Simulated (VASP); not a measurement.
The system is Li2As5.

```xyz
7
Lattice="5.9598 0.0000 0.0000 -2.9799 5.1613 0.0000 0.0000 0.0000 5.0925" Properties=species:S:1:pos:R:3 pbc="T T T"
Li    0.0000    0.0000    3.4118
Li    0.0000    0.0000    1.6807
As    0.0000    3.4409    2.5463
As    2.9799    1.7204    2.5463
As    2.9799    0.0000    2.5463
As   -1.4899    2.5807    2.5463
As    1.4899    2.5807    2.5463
```

The cell was generated, and may not be a known phase.

```yaml
Program: VASP 6.6.1
Task: relaxation of cell and atoms
Functional: PBE
Potentials_or_basis: VASP PAW PBE potentials, release 64 (Li_sv, As)
Cutoff: 600 eV
k_mesh: 3 × 3 × 4
Occupations: gaussian, width 0.1 eV
Spin: no spin polarisation
```

At the start: pressure 108.5 GPa; volume 22.38 Å³/atom.

Q: Where does the relaxation end?

A: Over 25 steps the energy falls by 5267.3 meV/atom and the volume is 52.23 Å³/atom (+133.4 %); space group P6/mmm (No. 191, to 0.1 Å) before and after.

The path:
| step | energy change (eV) | largest force (eV/Å) | pressure (GPa) | volume (Å³) |
| --- | --- | --- | --- | --- |
| 1 | 0.0000 | 2.5816 | 108.51 | 156.65 |
| 2 | -21.2169 | 2.2597 | -3.00 | 699.64 |
| 3 | -23.9022 | 2.3237 | -3.48 | 613.88 |
| 4 | -26.6047 | 2.3916 | -4.02 | 541.49 |
| 5 | -35.5776 | 2.5941 | -1.44 | 319.04 |
| 6 | -34.5666 | 2.4428 | 8.51 | 254.14 |
| 7 | -35.8065 | 2.5592 | 0.06 | 301.50 |
| 8 | -35.8259 | 2.5378 | 0.84 | 294.39 |
| 9 | -35.8233 | 2.5479 | 0.47 | 297.60 |
| 10 | -36.3853 | 1.3962 | 0.36 | 306.84 |
| 11 | -36.7488 | 0.2525 | 0.21 | 320.16 |
| 12 | -36.7882 | 0.0313 | 0.16 | 325.24 |
| 13 | -36.7934 | 0.1652 | 0.14 | 328.12 |
| 14 | -36.7932 | 0.1911 | 0.14 | 328.73 |
| 15 | -36.8095 | 0.1677 | 0.22 | 331.40 |
| 16 | -36.8359 | 0.1226 | 0.50 | 339.25 |
| 17 | -36.8465 | 0.1129 | 0.33 | 343.45 |
| 18 | -36.8598 | 0.0944 | -0.14 | 356.22 |
| 19 | -36.8630 | 0.0868 | -0.13 | 358.55 |
| 20 | -36.8685 | 0.0694 | -0.10 | 365.50 |
| 21 | -36.8693 | 0.0664 | -0.08 | 368.69 |
| 22 | -36.8693 | 0.0653 | -0.08 | 369.43 |
| 23 | -36.8702 | 0.0563 | 0.00 | 367.21 |
| 24 | -36.8703 | 0.0532 | 0.03 | 366.47 |
| 25 | -36.8710 | 0.0362 | 0.01 | 365.64 |

Final structure:
```yaml
crystal:
  lattice:
    - [8.17640, 0.00000, 0.00000]
    - [-4.08820, 7.08097, 0.00000]
    - [0.00000, 0.00000, 6.31545]
  atoms:
    - { symbol: Li, position: [0.00000, 0.00000, 0.72725] }
    - { symbol: Li, position: [0.00000, 0.00000, 0.27275] }
    - { symbol: As, position: [0.33333, 0.66667, 0.50000] }
    - { symbol: As, position: [0.66667, 0.33333, 0.50000] }
    - { symbol: As, position: [0.50000, 0.00000, 0.50000] }
    - { symbol: As, position: [0.00000, 0.50000, 0.50000] }
    - { symbol: As, position: [0.50000, 0.50000, 0.50000] }
```

Caveat: the k points lie up to 0.30 Å⁻¹ apart in the final cell, too coarse for converged energies and pressures of a metal; the cutoff is under 1.25 times the usual one of these potentials, so pressure, stress and relaxed cells hold a basis-set (Pulay) error; the volume moved by over 15 % at a fixed basis, so the end points are rough; an odd number of electrons without spin polarisation forces a metal; a magnetic or distorted state may lie lower.

Timing: a run of the PBE cell relaxation behind this (7 atoms in its input) took 18 min of wall time on one MPI rank of Intel Xeon Platinum 8259CL (Skylake/Cascade Lake). Launch command: `mpirun -np 1 vasp_std > vasp.out`. The host was shared with other jobs.
